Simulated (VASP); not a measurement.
# SnSe2 in VASP: a series of runs

The runs below take SnSe2 through single point, with PBE.

Program: VASP 6.6.1. These are calculated values, not measurements. Logs are shortened: lines on timing, memory, paths and dates and some standing lists are left out, and cuts for length are marked.

## 1. The cell of the first run

The cell holds a slab with vacuum, 3 atoms: a = 3.758 Å, b = 3.758 Å, c = 30.065 Å, α = 90.00°, β = 90.00°, γ = 120.00°.

## 2. Single point, PBE (strain -2.0%)

INCAR reads:

```
SYSTEM = SnSe2
PREC = Accurate
ENCUT = 520
EDIFF = 1E-7
ISMEAR = -1
SIGMA = 0.02
LREAL = .FALSE.
LASPH = .TRUE.
NELM = 80
ALGO = Normal
ISIF = 2
LWAVE = .FALSE.
LCHARG = .TRUE.
LDIPOL = .TRUE.
IDIPOL = 3
DIPOL = 0.5 0.5 0.299
GGA = PE
LELF = .TRUE.
LVHAR = .TRUE.
LVACPOTAV = .TRUE.
NBANDS = 20
```

KPOINTS reads:

```
regular mesh
0
G
  12 12 1
  0 0 0
```

POSCAR reads:

```
SnSe2
1.0
    3.7584894538      0.0000000000      0.0000000000
   -1.8792447269      3.2549473468      0.0000000000
    0.0000000000      0.0000000000     30.0650267632
Sn Se
1 2
Direct
    0.0000000000      0.0000000000      0.2993511388
    0.3333333333      0.6666666667      0.3524903192
    0.6666666667      0.3333333333      0.2462119584
```

Potentials or basis: VASP PAW PBE potentials, release 64 (Sn_d, Se).

Command:

```
cat potpaw_PBE.64/Sn_d/POTCAR potpaw_PBE.64/Se/POTCAR > POTCAR
mpirun -np 1 vasp_std > vasp.out
```

OUTCAR:

```text
SYSTEM = SnSe2
   PREC = Accurate
   ENCUT = 520
   EDIFF = 1E-7
   ISMEAR = -1
   LREAL = .FALSE.
   LASPH = .TRUE.
   NELM = 80
   ISIF = 2
   GGA = PE

 ion  position               nearest neighbor table
   1  0.000  0.000  0.299-   3 2.69   2 2.69   3 2.69   2 2.69   3 2.69   2 2.69
   2  0.333  0.667  0.352-   1 2.69   1 2.69   1 2.69
   3  0.667  0.333  0.246-   1 2.69   1 2.69   1 2.69

  LATTYP: Found a hexagonal cell.
 ALAT       =     3.7584894538
 C/A-ratio  =     7.9992313755

  Lattice vectors:

 A1 = (   3.7584894538,   0.0000000000,   0.0000000000)
 A2 = (  -1.8792447269,   3.2549473468,   0.0000000000)
 A3 = (   0.0000000000,   0.0000000000,  30.0650267632)

Analysis of symmetry for initial positions (statically):
=====================================================================
 Subroutine PRICEL returns:
 Original cell was already a primitive cell.

 Routine SETGRP: Setting up the symmetry group for a
 hexagonal supercell.

 Subroutine GETGRP returns: Found 12 space group operations
 (whereof  6 operations were pure point group operations)
 out of a pool of 24 trial point group operations.

The static configuration has the point symmetry C_3v.
 The point group associated with its full space group is D_3d.

Analysis of symmetry for dynamics (positions and initial velocities):
=====================================================================
 Subroutine PRICEL returns:
 Original cell was already a primitive cell.

 Routine SETGRP: Setting up the symmetry group for a
 hexagonal supercell.

 Subroutine GETGRP returns: Found 12 space group operations
 (whereof  6 operations were pure point group operations)
 out of a pool of 24 trial point group operations.

The dynamic configuration has the point symmetry C_3v.
 The point group associated with its full space group is D_3d.

 Subroutine INISYM returns: Found 12 space group operations
 (whereof  6 operations are pure point group operations),
 and found     1 'primitive' translations

----------------------------------------------------------------------------------------

                                     Primitive cell

  volume of cell :     367.8061

  direct lattice vectors                    reciprocal lattice vectors
     3.758489454  0.000000000  0.000000000     0.266064336  0.153612316  0.000000000
    -1.879244727  3.254947347  0.000000000     0.000000000  0.307224632  0.000000000
     0.000000000  0.000000000 30.065026763     0.000000000  0.000000000  0.033261238

  length of vectors
     3.758489454  3.758489454 30.065026763     0.307224632  0.307224632  0.033261238

  position of ions in fractional coordinates (direct lattice)
     0.000000000  0.000000000  0.299351139
     0.333333333  0.666666667  0.352490319
     0.666666667  0.333333333  0.246211958

  ion indices of the primitive-cell ions
   primitive index   ion index
                 1           1
                 2           2
                 3           3

----------------------------------------------------------------------------------------

 KPOINTS: regular mesh

Automatic generation of k-mesh.
 Grid dimensions read from file:
 generate k-points for:   12   12    1

 Generating k-lattice:

  Cartesian coordinates                     Fractional coordinates (reciprocal lattice)
     0.022172028  0.012801026  0.000000000     0.083333333  0.000000000  0.000000000
     0.000000000  0.025602053  0.000000000     0.000000000  0.083333333  0.000000000
     0.000000000  0.000000000  0.033261238     0.000000000  0.000000000  1.000000000

  Length of vectors
     0.025602053  0.025602053  0.033261238

  Shift w.r.t. Gamma in fractional coordinates (k-lattice)
     0.000000000  0.000000000  0.000000000

 Subroutine IBZKPT returns following result:
 ===========================================

 Found     19 irreducible k-points:

 Following reciprocal coordinates:
            Coordinates               Weight
  0.000000  0.000000  0.000000      1.000000
  0.083333 -0.000000  0.000000      6.000000
  0.166667  0.000000  0.000000      6.000000
  0.250000 -0.000000  0.000000      6.000000
  0.333333 -0.000000  0.000000      6.000000
  0.416667  0.000000  0.000000      6.000000
[... 11 lines left out ...]
  0.333333  0.250000  0.000000     12.000000
  0.333333  0.333333  0.000000      2.000000
   k-points           NKPTS =     19   k-points in BZ     NKDIM =     19   number of bands    NBANDS=     20
   number of dos      NEDOS =    301   number of ions     NIONS =      3
   total plane-waves  NPLWV = 175616
   dimension x,y,z NGX =    28 NGY =   28 NGZ =  224
   dimension x,y,z NGXF=    56 NGYF=   56 NGZF=  448
   ions per type =               1   2
   NGX,Y,Z   is equivalent  to a cutoff of  12.38, 12.38, 12.39 a.u.
   NGXF,Y,Z  is equivalent  to a cutoff of  24.77, 24.77, 24.77 a.u.
 SYSTEM =  SnSe2
   PREC   = accura    normal or accurate (medium, high low for compatibility)
   ISTART =      0    job   : 0-new  1-cont  2-samecut
   ICHARG =      2    charge: 1-file 2-atom 10-const
   ISPIN  =      1    spin polarized calculation?
   LNONCOLLINEAR =      F non collinear calculations
   LSORBIT =      F    spin-orbit coupling
   LASPH  =      T    aspherical Exc in radial PAW
   ENCUT  =  520.0 eV  38.22 Ry    6.18 a.u.   6.99  6.99 55.90*2*pi/ulx,y,z
   NELM   =     80;   NELMIN=  2; NELMDL= -5     # of ELM steps
   EDIFF  = 0.1E-06   stopping-criterion for ELM
   LREAL  =      F    real-space projection
   EDIFFG = 0.1E-05   stopping-criterion for IOM
   NSW    =      0    number of steps for IOM
   IBRION =     -1    ionic relax: 0-MD 1-quasi-New 2-CG
   NFREE  =      0    steps in history (QN), initial steepest desc. (CG)
   ISIF   =      2    stress and relaxation
   ISYM   =      2    0-nonsym 1-usesym 2-fastsym
   POTIM  = 0.5000    time-step for ionic-motion
   TEBEG  =    0.0;   TEEND  =   0.0 temperature during run
   PSTRESS=    0.0 pullay stress
   NELECT =      26.0000    total number of electrons
   NUPDOWN=      -1.0000    fix difference up-down
   EMIN   =  10.00;   EMAX   =-10.00  energy-range for DOS
   EFERMI =   0.00;   METHOD = LEGACY
   ISMEAR =    -1;   SIGMA  =   0.02  broadening in eV -4-tet -1-fermi 0-gaus
   EFERMI_NEDOS =   21; number of points for ismear=-14 and -15
   IALGO  =     38    algorithm
   IMIX   =      4    mixing-type and parameters
     AMIX     =   0.40;   BMIX     =  1.00
     AMIX_MAG =   1.60;   BMIX_MAG =  1.00
  volume/ion in A,a.u.               =     122.60       827.36
  Fermi-wavevector in a.u.,A,eV,Ry     =   0.676903  1.279161  6.234154  0.458197
  Thomas-Fermi vector in A             =   1.754353
   LORBIT       =      0    0 simple, 1 ext, 2 COOP (PROOUT), +10 PAW based schemes
   GGA     = PE    functional components
   LHFCALC =     F    Hartree Fock is set to
   AEXX    =    0.0000 exact exchange contribution
   IVDW    =     0    specifies the selected vdW correction
   LEPSILON=     F    determine dielectric tensor
   LRPA    =     F    only Hartree local field effects (RPA)
 non-spin polarized calculation
  energy-cutoff  :      520.00
  volume of cell :      367.81
 maximum number of plane-waves:      9957
 NGX is ok and might be reduce to    28
   NGX = 13   NGY = 13   NGZ =111

 dipolmoment           0.000000      0.000000     -0.000006 electrons x Angstroem

 number of electron      25.9999993 magnetization

 dipolmoment           0.000000      0.000000      0.000001 electrons x Angstroem

 Free energy of the ion-electron system (eV)
  ---------------------------------------------------
  ext. energy  EPLUGINS =         0.00000000
  ---------------------------------------------------
  free energy    TOTEN  =       -11.79937270 eV

  energy without entropy =      -11.79937270  energy(sigma->0) =      -11.79937270

 E-fermi :  -3.3554     XC(G=0):  -2.3233

 val. band max:       -3.7475184453   @ k =   0.0833  -0.0000   0.0000
 cond. band min:      -2.9850305250   @ k =   0.5000  -0.0000   0.0000
 fundamental gap:      0.7624879203
 Fermi energy:        -3.3553647358

 k-point     1 :       0.0000    0.0000    0.0000
  band No.  band energies     occupation
      1     -24.9958      2.00000
      2     -24.9958      2.00000
      3     -24.9471      2.00000
      4     -24.9360      2.00000
      5     -24.9360      2.00000
      6     -17.5722      2.00000
[... 12 lines left out ...]
     19       1.7314      0.00000
     20       2.1983      0.00000

 k-point     2 :       0.0833   -0.0000    0.0000
  band No.  band energies     occupation
      1     -24.9987      2.00000
      2     -24.9925      2.00000
      3     -24.9449      2.00000
      4     -24.9384      2.00000
      5     -24.9360      2.00000
      6     -17.5008      2.00000
[... 12 lines left out ...]
     19       1.9271      0.00000
     20       2.3111      0.00000

 k-point     3 :       0.1667    0.0000    0.0000
  band No.  band energies     occupation
      1     -25.0077      2.00000
      2     -24.9841      2.00000
      3     -24.9454      2.00000
      4     -24.9376      2.00000
      5     -24.9354      2.00000
      6     -17.2914      2.00000
[... 12 lines left out ...]
     19       2.3464      0.00000
     20       2.6320      0.00000

 k-point     4 :       0.2500   -0.0000    0.0000
  band No.  band energies     occupation
      1     -25.0215      2.00000
      2     -24.9745      2.00000
      3     -24.9529      2.00000
      4     -24.9327      2.00000
      5     -24.9280      2.00000
      6     -16.9610      2.00000
[... 314 lines left out ...]
 k-point    18 :       0.3333    0.2500    0.0000
  band No.  band energies     occupation
      1     -25.0244      2.00000
      2     -24.9931      2.00000
      3     -24.9489      2.00000
      4     -24.9322      2.00000
      5     -24.9101      2.00000
      6     -15.7101      2.00000
[... 12 lines left out ...]
     19       4.7406      0.00000
     20       4.8432      0.00000

 k-point    19 :       0.3333    0.3333    0.0000
  band No.  band energies     occupation
      1     -25.0092      2.00000
      2     -25.0092      2.00000
      3     -24.9397      2.00000
      4     -24.9397      2.00000
      5     -24.9110      2.00000
      6     -15.5099      2.00000
[... 12 lines left out ...]
     19       5.0475      0.00000
     20       5.0494      0.00000

------------------------ aborting loop because EDIFF is reached ----------------------------------------

 vacuum level on the upper side and lower side of the slab       (xc-potential included)        -0.087        -0.088

  FORCE on cell =-STRESS in cart. coord.  units (eV):
  Direction    XX          YY          ZZ          XY          YZ          ZX
  --------------------------------------------------------------------------------------
  -------------------------------------------------------------------------------------
  Total        2.2829967      2.2829967      1.1017533      0.0000000      0.0000000     -0.0000000
  in kB        9.9448209      9.9448209      4.7992797      0.0000000      0.0000000     -0.0000000
  external PRESSURE =       8.2296405 kB  Pullay stress =       0.0000000 kB

 VOLUME and BASIS-vectors are now :
 -----------------------------------------------------------------------------
  energy-cutoff  :      520.00
  volume of cell :      367.81
      direct lattice vectors                 reciprocal lattice vectors
     3.758489454  0.000000000  0.000000000     0.266064336  0.153612316  0.000000000
    -1.879244727  3.254947347  0.000000000     0.000000000  0.307224632  0.000000000
     0.000000000  0.000000000 30.065026763     0.000000000  0.000000000  0.033261238

 POSITION                                       TOTAL-FORCE (eV/Angst)
 -----------------------------------------------------------------------------------
      0.00000      0.00000      9.00000         0.000000      0.000000      0.000000
     -0.00000      2.16996     10.59763         0.000000      0.000000      0.348459
      1.87924      1.08498      7.40237        -0.000000     -0.000000     -0.348459
 -----------------------------------------------------------------------------------
    total drift:                                0.000000      0.000000      0.000016

  FREE ENERGIE OF THE ION-ELECTRON SYSTEM (eV)
  ---------------------------------------------------
  free  energy   TOTEN  =       -11.7993727011 eV

  energy  without entropy=      -11.7993727007  energy(sigma->0) =      -11.79937270

 vacuum level on the upper side and lower side of the slab         2.100         2.100
```

Wall time 4.7 min (1 thread of Intel Xeon Platinum 8259CL at 2.50GHz (Skylake/Cascade Lake), shared host); peak memory 0.5 GiB.

What came out:

* Free energy: -11.7994 eV
* Largest force: 0.348 eV/Å
* Band gap on the k mesh: 0.76 eV (least direct gap 1.16 eV)
* Ionisation potential of the upper face: 5.85 eV

Forces on the atoms (eV/Å):
```
Sn   0.000  0.000  0.000
Se   0.000  0.000  0.348
Se   0.000  0.000 -0.348
```

Caveat: the cell differs from its parent crystal (strain -2.0%); spin-orbit coupling is left out, which moves the levels of the heavy elements.

## 3. Single point, PBE (strain -1.0%)

INCAR reads:

```
SYSTEM = SnSe2
ALGO = Normal
DIPOL = 0.5 0.5 0.299
EDIFF = 1E-6
ENCUT = 520
GGA = PE
IDIPOL = 3
ISIF = 2
ISMEAR = -1
LASPH = .True.
LCHARG = .False.
LDIPOL = .True.
LREAL = .False.
LWAVE = .False.
NBANDS = 20
NELM = 100
PREC = Accurate
SIGMA = 0.02
```

KPOINTS reads:

```
k-points
0
Gamma
  12 12 1
  0 0 0
```

POSCAR reads:

```
SnSe2
1.0
    3.7968413870      0.0000000000      0.0000000000
   -1.8984206935      3.2881610953      0.0000000000
    0.0000000000      0.0000000000     30.0650267632
Sn Se
1 2
Direct
    0.0000000000      0.0000000000      0.2993511388
    0.3333333333      0.6666666667      0.3521109358
    0.6666666667      0.3333333333      0.2465913418
```

Potentials or basis: VASP PAW PBE potentials, release 64 (Sn_d, Se).

Command:

```
cat potpaw_PBE.64/Sn_d/POTCAR potpaw_PBE.64/Se/POTCAR > POTCAR
mpirun -np 1 vasp_std > vasp.out
```

OUTCAR:

```text
SYSTEM = SnSe2
   EDIFF = 1E-6
   ENCUT = 520
   GGA = PE
   ISIF = 2
   ISMEAR = -1
   LASPH = .True.
   LREAL = .False.
   NELM = 100
   PREC = Accurate

 ion  position               nearest neighbor table
   1  0.000  0.000  0.299-   2 2.71   3 2.71   3 2.71   2 2.71   3 2.71   2 2.71
   2  0.333  0.667  0.352-   1 2.71   1 2.71   1 2.71
   3  0.667  0.333  0.247-   1 2.71   1 2.71   1 2.71

  LATTYP: Found a hexagonal cell.
 ALAT       =     3.7968413870
 C/A-ratio  =     7.9184310585

  Lattice vectors:

 A1 = (   3.7968413870,   0.0000000000,   0.0000000000)
[... 628 lines left out ...]
  --------------------------------------------------------------------------------------
  -------------------------------------------------------------------------------------
  Total        1.5860143      1.5860143      1.0323407     -0.0000000     -0.0000000      0.0000000
  in kB        6.7698732      6.7698732      4.4065277     -0.0000000     -0.0000000      0.0000000
  external PRESSURE =       5.9820913 kB  Pullay stress =       0.0000000 kB

 VOLUME and BASIS-vectors are now :
 -----------------------------------------------------------------------------
  energy-cutoff  :      520.00
  volume of cell :      375.35
      direct lattice vectors                 reciprocal lattice vectors
     3.796841387  0.000000000  0.000000000     0.263376817  0.152060676  0.000000000
    -1.898420694  3.288161095  0.000000000     0.000000000  0.304121353  0.000000000
     0.000000000  0.000000000 30.065026763     0.000000000  0.000000000  0.033261238

 POSITION                                       TOTAL-FORCE (eV/Angst)
 -----------------------------------------------------------------------------------
      0.00000      0.00000      9.00000         0.000000      0.000000      0.000000
     -0.00000      2.19211     10.58622        -0.000000      0.000000      0.329030
      1.89842      1.09605      7.41378         0.000000     -0.000000     -0.329030
 -----------------------------------------------------------------------------------
    total drift:                                0.000000      0.000000      0.000047

  FREE ENERGIE OF THE ION-ELECTRON SYSTEM (eV)
  ---------------------------------------------------
  free  energy   TOTEN  =       -11.8310874514 eV

  energy  without entropy=      -11.8310874513  energy(sigma->0) =      -11.83108745

 vacuum level on the upper side and lower side of the slab         2.060         2.060
```

OSZICAR:

```text
N       E                     dE             d eps       ncg     rms          rms(c)
DAV:   1     0.179228319456E+03    0.17923E+03   -0.10324E+04   904   0.964E+02
DAV:   2     0.102216163243E+02   -0.16901E+03   -0.16362E+03   976   0.209E+02
DAV:   3    -0.115035738090E+02   -0.21725E+02   -0.21647E+02   976   0.855E+01
[... 13 lines left out ...]
DAV:  17    -0.118310802148E+02   -0.59355E-05   -0.13946E-07   820   0.144E-03    0.107E-03
DAV:  18    -0.118310840794E+02   -0.38646E-05   -0.11802E-07   836   0.174E-03    0.192E-04
DAV:  19    -0.118310854663E+02   -0.13869E-05   -0.13999E-08   844   0.554E-04    0.219E-04
DAV:  20    -0.118310868761E+02   -0.14098E-05   -0.18968E-08   748   0.427E-04    0.233E-04
DAV:  21    -0.118310874514E+02   -0.57529E-06   -0.50321E-09   760   0.337E-04
   1 F= -.11831087E+02 E0= -.11831087E+02  d E =-.111014E-09
```

stdout:

```text
POSCAR found type information on POSCAR SnSe
 POSCAR found :  2 types and       3 ions
 scaLAPACK will be used
 LDA part: xc-table for (Slater+PW92), standard interpolation
 POSCAR, INCAR and KPOINTS ok, starting setup
 FFT: planning ... GRIDC
 FFT: planning ... GRID_SOFT
 FFT: planning ... GRID
 WAVECAR not read
 entering main loop
```

It took 3.6 min on 1 thread of Intel Xeon Platinum 8259CL at 2.50GHz (Skylake/Cascade Lake), shared host; peak memory 0.5 GiB.

What came out:

| Property | Result |
| --- | --- |
| Free energy | -11.8311 eV |
| Largest force | 0.329 eV/Å |
| Band gap on the k mesh | 0.81 eV (least direct gap 1.16 eV) |

Forces on the atoms (eV/Å):
```
Sn   0.000  0.000  0.000
Se   0.000  0.000  0.329
Se   0.000  0.000 -0.329
```

Levels at points of the mesh, in eV from the valence-band top:
```csv
k point,band 9,band 10,band 11,band 12,band 13,band 14,band 15,band 16,band 17,band 18
"(0.00, 0.00, 0.00)",-1.21,-0.47,-0.47,-0.07,-0.07,1.70,3.16,4.68,4.68,5.56
"(0.50, 0.00, 0.00)",-4.51,-2.38,-2.27,-0.77,-0.35,0.81,4.11,5.39,5.59,5.84
```

Caveat: the cell differs from its parent crystal (strain -1.0%); spin-orbit coupling is left out, which moves the levels of the heavy elements.
